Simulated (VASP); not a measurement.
# Mo (P6_3/mmc) in VASP: notebook, part 2 of 3

VASP 6.6.1.

## (4) Single point, r2SCAN

This run uses another cell than the first one, of 17.34 Å³/atom.

POSCAR

```
Mo
1.0
    2.9109844791      0.0000000000      0.0000000000
   -1.4554922396      2.5209865089      0.0000000000
    0.0000000000      0.0000000000      4.7246819739
Mo
2
Direct
    0.3333333333      0.6666666667      0.2500000000
    0.6666666667      0.3333333333      0.7500000000
```

INCAR.step1

```
SYSTEM = Mo
PREC = Accurate
ENCUT = 550
ISMEAR = 0
SIGMA = 0.1
LREAL = .False.
LASPH = .True.
NELM = 120
NBANDS = 21
GGA = PE
ALGO = Normal
EDIFF = 1E-5
LWAVE = .True.
LCHARG = .False.
GGA_COMPAT = .False.
```

INCAR.step2

```
SYSTEM = Mo
PREC = Accurate
ENCUT = 550
EDIFF = 1E-6
ISMEAR = 0
SIGMA = 0.1
LREAL = .False.
LASPH = .True.
NELM = 120
ALGO = Normal
ISIF = 2
LWAVE = .False.
LCHARG = .False.
METAGGA = R2SCAN
LMIXTAU = .True.
NBANDS = 21
ISTART = 1
GGA_COMPAT = .False.
```

KPOINTS

```
Automatic mesh
0
Gamma
  9 9 4
  0 0 0
```

Potentials or basis: VASP PAW PBE potentials, release 64 (Mo_sv).

On the command line:

```sh
$ cat potpaw_PBE.64/Mo_sv/POTCAR > POTCAR
$ cp INCAR.step1 INCAR
$ mpirun -np 1 vasp_std > vasp.out
$ cp INCAR.step2 INCAR
$ mpirun -np 1 vasp_std > vasp.out
```

OUTCAR:

```text
SYSTEM = Mo
   PREC = Accurate
   ENCUT = 550
   EDIFF = 1E-6
   ISMEAR = 0
   LREAL = .False.
   LASPH = .True.
   NELM = 120
   ISIF = 2
   METAGGA = R2SCAN
   ISTART = 1

 ion  position               nearest neighbor table
   1  0.333  0.667  0.250-   2 2.90   2 2.90   2 2.90   2 2.90   2 2.90   2 2.90
   2  0.667  0.333  0.750-   1 2.90   1 2.90   1 2.90   1 2.90   1 2.90   1 2.90

  LATTYP: Found a hexagonal cell.
 ALAT       =     2.9109844791
 C/A-ratio  =     1.6230529595

  Lattice vectors:

[... 766 lines left out ...]
------------------------ aborting loop because EDIFF is reached ----------------------------------------

  FORCE on cell =-STRESS in cart. coord.  units (eV):
  Direction    XX          YY          ZZ          XY          YZ          ZX
  --------------------------------------------------------------------------------------
  -------------------------------------------------------------------------------------
  Total       -4.6617779     -4.6617779     -2.5562799      0.0000000      0.0000000      0.0000000
  in kB     -215.4166027   -215.4166027   -118.1234145      0.0000000      0.0000000      0.0000000
  external PRESSURE =    -182.9855399 kB  Pullay stress =       0.0000000 kB

 VOLUME and BASIS-vectors are now :
 -----------------------------------------------------------------------------
  energy-cutoff  :      550.00
  volume of cell :       34.67
      direct lattice vectors                 reciprocal lattice vectors
     2.910984479  0.000000000  0.000000000     0.343526394  0.198335056  0.000000000
    -1.455492240  2.520986509  0.000000000     0.000000000  0.396670112  0.000000000
     0.000000000  0.000000000  4.724681974     0.000000000  0.000000000  0.211654457

 POSITION                                       TOTAL-FORCE (eV/Angst)
 -----------------------------------------------------------------------------------
     -0.00000      1.68066      1.18117         0.000000      0.000000      0.000000
      1.45549      0.84033      3.54351        -0.000000     -0.000000      0.000000
 -----------------------------------------------------------------------------------
    total drift:                               -0.000000      0.000000     -0.000000

  FREE ENERGIE OF THE ION-ELECTRON SYSTEM (eV)
  ---------------------------------------------------
  free  energy   TOTEN  =       -50.8620076648 eV

  energy  without entropy=      -50.8373489277  energy(sigma->0) =      -50.84967830
```

OSZICAR.step1:

```text
N       E                     dE             d eps       ncg     rms          rms(c)
DAV:   1     0.305801736302E+03    0.30580E+03   -0.18424E+04  1520   0.144E+03
DAV:   2    -0.155503141942E+02   -0.32135E+03   -0.31425E+03  1730   0.444E+02
DAV:   3    -0.220839475450E+02   -0.65336E+01   -0.64300E+01  1753   0.649E+01
DAV:   4    -0.221157779667E+02   -0.31830E-01   -0.31817E-01  1617   0.490E+00
DAV:   5    -0.221160186792E+02   -0.24071E-03   -0.24071E-03  1727   0.403E-01    0.157E+01
DAV:   6    -0.209226402880E+02    0.11934E+01   -0.25337E+00  1627   0.131E+01    0.358E+00
DAV:   7    -0.207962719302E+02    0.12637E+00   -0.35419E-01  1737   0.439E+00    0.114E+00
DAV:   8    -0.207881879870E+02    0.80839E-02   -0.89080E-03  1547   0.868E-01    0.271E-01
DAV:   9    -0.207881964010E+02   -0.84140E-05   -0.47703E-04  1859   0.211E-01    0.796E-02
DAV:  10    -0.207882328375E+02   -0.36437E-04   -0.19250E-05  1217   0.404E-02    0.638E-03
DAV:  11    -0.207882327675E+02    0.69973E-07   -0.20543E-06   821   0.127E-02
   1 F= -.20788233E+02 E0= -.20776154E+02  d E =-.241577E-01
```

It took 46 s on 1 thread of Intel Xeon 6975P-C (Granite Rapids), shared host; peak memory 0.16 GiB.

What came out:

```yaml
Free_energy: -50.8620 eV
Pressure: -18.3 GPa
Band_gap_on_the_k_mesh: zero (bands 14 and 15 overlap by 1.70 eV)
```

Caveat: the stress differs along the axes, from -22 to -12 GPa; the PAW data sets were made with another functional, which shifts forces and pressure a little.

## (5) Relaxation of cell and atoms, r2SCAN

This run uses another cell than the first one, of 17.34 Å³/atom.

POSCAR is that of step 4.

INCAR.step1

```
PREC = Accurate
ENCUT = 550
ISMEAR = 0
SIGMA = 0.1
LREAL = False
LASPH = True
NELM = 120
GGA = PE
ALGO = Normal
EDIFF = 1E-5
LWAVE = True
LCHARG = False
GGA_COMPAT = False
IBRION = 2
ISIF = 3
EDIFFG = -0.005
NELMIN = 4
NSW = 100
```

INCAR.step2

```
PREC = Accurate
ENCUT = 550
EDIFF = 1E-7
ISMEAR = 0
SIGMA = 0.1
LREAL = False
LASPH = True
NELM = 120
ALGO = Normal
ISIF = 3
LWAVE = False
LCHARG = False
METAGGA = R2SCAN
LMIXTAU = True
IBRION = 2
NSW = 90
EDIFFG = -0.04
ISTART = 1
GGA_COMPAT = False
NELMIN = 4
```

KPOINTS

```
regular mesh
0
Gamma
  6 6 4
```

Potentials or basis: VASP PAW PBE potentials, release 64 (Mo_sv).

On the command line:

```sh
$ cat potpaw_PBE.64/Mo_sv/POTCAR > POTCAR
$ cp INCAR.step1 INCAR
$ mpirun -np 1 vasp_std > vasp.out
$ cp INCAR.step2 INCAR
$ mpirun -np 1 vasp_std > vasp.out
```

OUTCAR:

```text
PREC = Accurate
   ENCUT = 550
   EDIFF = 1E-7
   ISMEAR = 0
   LREAL = False
   LASPH = True
   NELM = 120
   ISIF = 3
   METAGGA = R2SCAN
   IBRION = 2
   NSW = 90
   EDIFFG = -0.04
   ISTART = 1
   NELMIN = 4

 ion  position               nearest neighbor table
   1  0.333  0.667  0.250-   2 2.90   2 2.90   2 2.90   2 2.90   2 2.90   2 2.90
   2  0.667  0.333  0.750-   1 2.90   1 2.90   1 2.90   1 2.90   1 2.90   1 2.90

  LATTYP: Found a hexagonal cell.
 ALAT       =     2.9109844791
 C/A-ratio  =     1.6230529595

  Lattice vectors:

 A1 = (   2.9109844791,   0.0000000000,   0.0000000000)
 A2 = (  -1.4554922396,   2.5209865089,   0.0000000000)
 A3 = (   0.0000000000,   0.0000000000,   4.7246819739)

Analysis of symmetry for initial positions (statically):
=====================================================================
 Subroutine PRICEL returns:
 Original cell was already a primitive cell.

 Routine SETGRP: Setting up the symmetry group for a
 hexagonal supercell.

 Subroutine GETGRP returns: Found 24 space group operations
 (whereof 12 operations were pure point group operations)
 out of a pool of 24 trial point group operations.

The static configuration has the point symmetry D_3d.
 The point group associated with its full space group is D_6h.

Analysis of symmetry for dynamics (positions and initial velocities):
=====================================================================
 Subroutine PRICEL returns:
 Original cell was already a primitive cell.

 Routine SETGRP: Setting up the symmetry group for a
 hexagonal supercell.

 Subroutine GETGRP returns: Found 24 space group operations
 (whereof 12 operations were pure point group operations)
 out of a pool of 24 trial point group operations.

The dynamic configuration has the point symmetry D_3d.
 The point group associated with its full space group is D_6h.

 Subroutine INISYM returns: Found 24 space group operations
 (whereof 12 operations are pure point group operations),
 and found     1 'primitive' translations

----------------------------------------------------------------------------------------

                                     Primitive cell

  volume of cell :      34.6723

  direct lattice vectors                    reciprocal lattice vectors
     2.910984479  0.000000000  0.000000000     0.343526394  0.198335056  0.000000000
    -1.455492240  2.520986509  0.000000000     0.000000000  0.396670112  0.000000000
     0.000000000  0.000000000  4.724681974     0.000000000  0.000000000  0.211654457

  length of vectors
     2.910984479  2.910984479  4.724681974     0.396670112  0.396670112  0.211654457

  position of ions in fractional coordinates (direct lattice)
     0.333333333  0.666666667  0.250000000
     0.666666667  0.333333333  0.750000000

  ion indices of the primitive-cell ions
   primitive index   ion index
                 1           1
                 2           2

----------------------------------------------------------------------------------------

 KPOINTS: regular mesh

Automatic generation of k-mesh.
 Grid dimensions read from file:
 generate k-points for:    6    6    4

 Generating k-lattice:

  Cartesian coordinates                     Fractional coordinates (reciprocal lattice)
     0.057254399  0.033055843  0.000000000     0.166666667  0.000000000  0.000000000
     0.000000000  0.066111685  0.000000000     0.000000000  0.166666667  0.000000000
     0.000000000  0.000000000  0.052913614     0.000000000  0.000000000  0.250000000

  Length of vectors
     0.066111685  0.066111685  0.052913614

  Shift w.r.t. Gamma in fractional coordinates (k-lattice)
     0.000000000  0.000000000  0.000000000

 Subroutine IBZKPT returns following result:
 ===========================================

 Found     21 irreducible k-points:

 Following reciprocal coordinates:
            Coordinates               Weight
  0.000000  0.000000  0.000000      1.000000
  0.166667 -0.000000  0.000000      6.000000
  0.333333 -0.000000  0.000000      6.000000
  0.500000 -0.000000  0.000000      3.000000
  0.166667  0.166667  0.000000      6.000000
  0.333333  0.166667  0.000000     12.000000
[... 13 lines left out ...]
  0.333333  0.166667  0.500000     12.000000
  0.333333  0.333333  0.500000      2.000000
   k-points           NKPTS =     21   k-points in BZ     NKDIM =     21   number of bands    NBANDS=     18
   number of dos      NEDOS =    301   number of ions     NIONS =      2
   total plane-waves  NPLWV =  20736
   dimension x,y,z NGX =    24 NGY =   24 NGZ =   36
   dimension x,y,z NGXF=    48 NGYF=   48 NGZF=   72
   ions per type =               2
   NGX,Y,Z   is equivalent  to a cutoff of  13.71, 13.71, 12.67 a.u.
   NGXF,Y,Z  is equivalent  to a cutoff of  27.41, 27.41, 25.33 a.u.
 SYSTEM =  unknown system
   PREC   = accura    normal or accurate (medium, high low for compatibility)
   ISTART =      1    job   : 0-new  1-cont  2-samecut
   ICHARG =      0    charge: 1-file 2-atom 10-const
   ISPIN  =      1    spin polarized calculation?
   LNONCOLLINEAR =      F non collinear calculations
   LSORBIT =      F    spin-orbit coupling
   LASPH  =      T    aspherical Exc in radial PAW
   ENCUT  =  550.0 eV  40.42 Ry    6.36 a.u.   5.57  5.57  9.03*2*pi/ulx,y,z
   NELM   =    120;   NELMIN=  4; NELMDL=  0     # of ELM steps
   EDIFF  = 0.1E-06   stopping-criterion for ELM
   LREAL  =      F    real-space projection
   EDIFFG = -.4E-01   stopping-criterion for IOM
   NSW    =     90    number of steps for IOM
   IBRION =      2    ionic relax: 0-MD 1-quasi-New 2-CG
   NFREE  =      1    steps in history (QN), initial steepest desc. (CG)
   ISIF   =      3    stress and relaxation
   ISYM   =      2    0-nonsym 1-usesym 2-fastsym
   POTIM  = 0.5000    time-step for ionic-motion
   TEBEG  =    0.0;   TEEND  =   0.0 temperature during run
   PSTRESS=    0.0 pullay stress
   NELECT =      28.0000    total number of electrons
   NUPDOWN=      -1.0000    fix difference up-down
   EMIN   =  10.00;   EMAX   =-10.00  energy-range for DOS
   EFERMI =   0.00;   METHOD = LEGACY
   ISMEAR =     0;   SIGMA  =   0.10  broadening in eV -4-tet -1-fermi 0-gaus
   EFERMI_NEDOS =   21; number of points for ismear=-14 and -15
   IALGO  =     38    algorithm
   IMIX   =      4    mixing-type and parameters
     AMIX     =   0.40;   BMIX     =  1.00
     AMIX_MAG =   1.60;   BMIX_MAG =  1.00
  volume/ion in A,a.u.               =      17.34       116.99
  Fermi-wavevector in a.u.,A,eV,Ry     =   1.524520  2.880925 31.622141  2.324162
  Thomas-Fermi vector in A             =   2.632816
   LORBIT       =      0    0 simple, 1 ext, 2 COOP (PROOUT), +10 PAW based schemes
   METAGGA = R2SCAN    functional components
   LHFCALC =     F    Hartree Fock is set to
   AEXX    =    0.0000 exact exchange contribution
   IVDW    =     0    specifies the selected vdW correction
   LEPSILON=     F    determine dielectric tensor
   LRPA    =     F    only Hartree local field effects (RPA)
 conjugate gradient relaxation of ions
 non-spin polarized calculation
 Gauss-broadening in eV      SIGMA  =   0.10
  energy-cutoff  :      550.00
  volume of cell :       34.67
 maximum number of plane-waves:      1038
 NGX is ok and might be reduce to    24

--------------------------------------- Ionic step        1  -------------------------------------------

 number of electron      28.0000000 magnetization

 Free energy of the ion-electron system (eV)
  ---------------------------------------------------
  ext. energy  EPLUGINS =         0.00000000
  ---------------------------------------------------
  free energy    TOTEN  =       -50.85089584 eV

  energy without entropy =      -50.83001367  energy(sigma->0) =      -50.84045475

------------------------ aborting loop because EDIFF is reached ----------------------------------------

  FORCE on cell =-STRESS in cart. coord.  units (eV):
  Direction    XX          YY          ZZ          XY          YZ          ZX
  --------------------------------------------------------------------------------------
  -------------------------------------------------------------------------------------
  Total       -4.1524457     -4.1524457     -3.5782988      0.0000000      0.0000000      0.0000000
  in kB     -191.8808129   -191.8808129   -165.3499985      0.0000000      0.0000000      0.0000000
  external PRESSURE =    -183.0372081 kB  Pullay stress =       0.0000000 kB
[... 93 lines left out ...]
  energy  without entropy=      -51.0134632879  energy(sigma->0) =      -51.02312236

--------------------------------------- Ionic step        4  -------------------------------------------

 number of electron      28.0000003 magnetization

 Free energy of the ion-electron system (eV)
  ---------------------------------------------------
  ext. energy  EPLUGINS =         0.00000000
  ---------------------------------------------------
  free energy    TOTEN  =       -51.03410303 eV

  energy without entropy =      -51.01466516  energy(sigma->0) =      -51.02438410

 E-fermi :  11.8981     XC(G=0): -14.5072

 val. band max:       11.8554777657   @ k =   0.1667  -0.0000   0.5000
 cond. band min:      11.9019643203   @ k =   0.1667   0.1667   0.2500
 fundamental gap:      0.0464865546
 Fermi energy:        11.8981048373

 k-point     1 :       0.0000    0.0000    0.0000
  band No.  band energies     occupation
      1     -50.7379      2.00000
      2     -50.4774      2.00000
      3     -24.7082      2.00000
      4     -23.4785      2.00000
      5     -23.4785      2.00000
      6     -23.2910      2.00000
[... 10 lines left out ...]
     17      12.9116      0.00000
     18      13.4391      0.00000
[... 447 lines left out ...]
  FREE ENERGIE OF THE ION-ELECTRON SYSTEM (eV)
  ---------------------------------------------------
  free  energy   TOTEN  =       -51.0341030322 eV

  energy  without entropy=      -51.0146651642  energy(sigma->0) =      -51.02438410

 reached required accuracy - stopping structural energy minimisation
```

Wall time 2.9 min (1 thread of Intel Xeon 6975P-C (Granite Rapids), shared host); peak memory 0.17 GiB.

Results:

```
Free energy                           : -51.0341 eV
Relaxed volume                        : 15.88 Å³/atom
Relaxed cell                          : a = 2.823 Å, b = 2.823 Å, c = 4.602 Å, α = 90.00°, β = 90.00°, γ = 120.00°
Space group after relaxing (to 0.1 Å) : P6_3/mmc (No. 194)
Pressure after relaxing               : -0.4 GPa
Band gap on the k mesh                : zero (bands 14 and 15 overlap by 1.92 eV)
```

Final structure:
```xyz
2
Lattice="2.8231 0.0000 0.0000 -1.4116 2.4449 0.0000 0.0000 0.0000 4.6018" Properties=species:S:1:pos:R:3 pbc="T T T"
Mo    0.0000    1.6299    1.1505
Mo    1.4116    0.8150    3.4514
```

Levels at points of the mesh, in eV from the Fermi level:
```tsv
k point	band 12	band 13	band 14	band 15	band 16	band 17
(0.00, 0.00, 0.00)	-0.68	-0.68	0.06	0.06	1.01	1.01
(0.50, 0.00, 0.00)	-0.91	-0.50	-0.50	0.25	4.21	4.47
(0.00, 0.00, 0.50)	-1.36	-0.77	-0.77	-0.77	-0.77	2.99
(0.50, 0.00, 0.50)	-3.07	1.15	1.15	1.90	1.90	4.46
```

Caveat: the k points lie up to 0.43 Å⁻¹ apart in the final cell, too coarse for converged energies and pressures of a metal; the PAW data sets were made with another functional, which shifts forces and pressure a little.

[end of part 2 of 3]

The gap in the log of VASP goes by the Fermi energy; the results here count the filled bands.